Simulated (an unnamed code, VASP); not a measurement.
## One calculation of Os, two programs

```
CELL_PARAMETERS angstrom
1.43279 0.82722 6.92459
-1.43279 0.82722 6.92459
0.00000 -1.65444 6.92459
ATOMIC_POSITIONS crystal
Os 0.00000 0.00000 0.00000
Os 0.22222 0.22222 0.22222
Os 0.77778 0.77778 0.77778
```

Alike in both runs: task relaxation of cell and atoms; functional PBE; k mesh 9 × 9 × 9; occupations gaussian, width 0.1 eV; no spin polarisation.

|  | VASP | unnamed code |
| --- | --- | --- |
| version | VASP 6.6.1 | unnamed code |
| potentials or method | VASP PAW PBE potentials, release 64 (Os) | scalar-relativistic, plane waves, PAW |
| plane-wave cutoff (eV) | 600 | 420 |
| valence electrons in the cell | 24 | 48 |

|  | VASP | unnamed code | unnamed code less VASP |
| --- | --- | --- | --- |
| gap on the k mesh at the Fermi level, each at its own relaxed structure (eV) | none | none | - |
| relaxed volume (Å³/atom) | 14.31 | 14.31 | -0.007 |
| relaxed length of the cell vector where the two differ most in proportion (Å) | 6.747 | 6.745 | -0.0012 |

A gap of «none» marks a metal or a gap that the smearing closes. VASP's potentials hold 24 valence electrons a cell and the unnamed code's 48, so a difference there can come from the potentials and not from the codes.

Neither program's run includes spin-orbit coupling.
